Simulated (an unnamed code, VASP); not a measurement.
## Ag in VASP and in the unnamed code

```
CELL_PARAMETERS angstrom
2.93421 0.00000 0.00000
-1.46710 2.54110 0.00000
0.00000 0.00000 9.58012
ATOMIC_POSITIONS crystal
Ag 0.00000 0.00000 0.00000
Ag 0.33333 0.66667 0.25000
Ag 0.00000 0.00000 0.50000
Ag 0.66667 0.33333 0.75000
```

Alike in both runs: functional PBE; k mesh 18 × 18 × 6; occupations gaussian, width 0.1 eV; no spin polarisation.

The unnamed code relaxed the structure, and its values are those at the end. VASP's run is a single point on that final structure, the one shown.

```csv
,VASP,unnamed code
version,VASP 6.6.1,unnamed code
potentials or method,"VASP PAW PBE potentials, release 64 (Ag)","scalar-relativistic, plane waves, PAW"
plane-wave cutoff (eV),520,420
valence electrons in the cell,44,76
```

|  | VASP | unnamed code | unnamed code less VASP |
| --- | --- | --- | --- |
| gap on the k mesh at the Fermi level (eV) | none | none | - |
| pressure (GPa) | -0.1 | 0.0 | +0.08 |

A gap of «none» marks a metal or a gap that the smearing closes. VASP's potentials hold 44 valence electrons a cell and the unnamed code's 76, so a difference there can come from the potentials and not from the codes.

Time and hardware:

|  | VASP | unnamed code |
| --- | --- | --- |
| wall time | not given | 74 s |
| run on | 1 core | 1 thread |
| processor | AMD EPYC 9R45 (Zen 5) | Arm Neoverse V2 |
| launch command | `mpirun -np 1 vasp_std > vasp.out` | `dft run input.yaml --threads 1 --pin off --max-ram 2560MiB --backend cpu --events-out ev --progress --plain --runs-dir out` |

Each run was timed once on a host shared with other jobs, which can slow it. The unnamed code's time covers its whole relaxation, of 4 steps. The unnamed code was a development build.
